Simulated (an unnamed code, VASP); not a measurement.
One calculation of Mg2CdTe4, two programs

INCAR

```
PREC = Accurate
ENCUT = 600
EDIFF = 1E-6
ISMEAR = -5
SIGMA = 0.1
LREAL = F
LASPH = T
NELM = 120
ALGO = Normal
ISIF = 2
LWAVE = F
LCHARG = F
GGA = PE
NBANDS = 29
GGA_COMPAT = F
```

KPOINTS

```
regular mesh
0
Gamma
  4 4 4
```

File POSCAR:

```
Mg2CdTe4
1.0
    0.0000000000      6.0459680000      0.0000000000
    6.0459680000      0.0000000000      0.0000000000
    3.0229840000      3.0229840000     -6.1405150000
Te Cd Mg
4 1 2
Direct
    0.3750000000      0.3750000000      0.7500000000
    0.6250000000      0.1250000000      0.2500000000
    0.8750000000      0.8750000000      0.7500000000
    0.1250000000      0.6250000000      0.2500000000
    0.0000000000      0.0000000000      0.0000000000
    0.7500000000      0.2500000000      0.5000000000
    0.5000000000      0.5000000000      0.0000000000
```

Input for the unnamed code:

```yaml
crystal:
  lattice:
    - [0.0, 6.045968, 0.0]
    - [6.045968, 0.0, 0.0]
    - [3.022984, 3.022984, -6.140515]
  atoms:
    - { symbol: Te, position: [0.375, 0.375, 0.75] }
    - { symbol: Te, position: [0.625, 0.125, 0.25] }
    - { symbol: Te, position: [0.875, 0.875, 0.75] }
    - { symbol: Te, position: [0.125, 0.625, 0.25] }
    - { symbol: Cd, position: [0.0, 0.0, 0.0] }
    - { symbol: Mg, position: [0.75, 0.25, 0.5] }
    - { symbol: Mg, position: [0.5, 0.5, 0.0] }
  symmetry: { tolerance: 0.0003 }
kpoints:
  mp_grid: { grid: [4, 4, 4], shift: [0, 0, 0] }
magnetization:
  spin_polarized: false
scf:
  occupations: { method: tetrahedron }
  eigensolver: { kind: davidson }
hamiltonian:
  pseudopotentials: { kind: paw }
  xc: pbe
basis:
  ecutwfc: 420
  precision: f64
output:
  forces: true
  stress: true
  eigenvalues: true
```

Alike in both runs: task single point; functional PBE; k mesh 4 × 4 × 4; occupations tetrahedron; no spin polarisation.

|  | VASP | unnamed code |
| --- | --- | --- |
| version | VASP 6.6.1 | unnamed code |
| potentials or method | VASP PAW PBE potentials, release 64 (Te, Cd, Mg), cutoff 600 eV | PAW plane waves |
| valence electrons in the cell | 40 | 104 |

```tsv
	VASP	unnamed code	unnamed code less VASP
gap on the k mesh at the Fermi level (eV)	none	none	-
pressure (GPa)	8.0	7.9	-0.09
traceless stress, the component that is largest in VASP (GPa)	0.67	0.62	-0.053
rms of the force components (eV/Å)	0.557	0.549	-0.0087
```

Atom by atom the forces differ by 0.013 eV/Å (rms over components). A gap of «none» marks a metal or a gap that the smearing closes. VASP's potentials hold 40 valence electrons a cell and the unnamed code's 104, so a difference there can come from the potentials and not from the codes. The unnamed code's warnings: band table not solved further, tetrahedron derivatives may miss energy slope.

Neither program's run includes spin-orbit coupling.

How long it took:

|  | unnamed code | VASP |
| --- | --- | --- |
| wall time | 21 s | not given |
| run on | 1 thread | 1 core |
| processor | Intel Xeon Platinum 8559C (Emerald Rapids) | Intel Xeon 6975P-C |
| launch command | `dft run input.yaml --threads 1 --pin off --max-ram 2560MiB --backend cpu --events-out ev --progress --plain --runs-dir out` | `mpirun -np 1 vasp_std > vasp.out` |

Each run was timed once on a host shared with other jobs, which can slow it. A run may also have computed things that aren't shown. The unnamed code was a development build.
